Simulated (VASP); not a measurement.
Bi:

```
CELL_PARAMETERS angstrom
2.26750 1.30914 3.93800
-2.26750 1.30914 3.93800
0.00000 -2.61828 3.93800
ATOMIC_POSITIONS crystal
Bi 0.76600 0.76600 0.76600
Bi 0.23400 0.23400 0.23400
```

Base run:

- Program: VASP 6.6.1
- Functional: PBEsol
- Potentials or basis: VASP PAW PBE potentials, release 64 (Bi_d)
- Cutoff: 500 eV
- k mesh: 7 × 7 × 7
- Occupations: fermi-dirac, width 0.05 eV
- Spin: non-collinear spin, zero start, spin-orbit coupling
- Starting moments: [[0.0, 0.0, 0.0], [0.0, 0.0, 0.0]] μB

Its results: pressure 0.5 GPa; net moment 0.00 μB per cell.

Task: The run is repeated on the same cell with these changes: functional from PBEsol to r2SCAN; cutoff from 500 eV to 520 eV. What comes out?

Result: Pressure 2.0 GPa; net moment 0.00 μB per cell.

Caveats: the PAW data sets were made with another functional, which shifts forces and pressure a little.

Cost: of two timed runs behind this (inputs of 2 atoms), the shorter needed 1.9 min of wall time and the longer 10 min, on one MPI rank of Intel Xeon 6975P-C (Granite Rapids). The hosts were shared with other jobs.
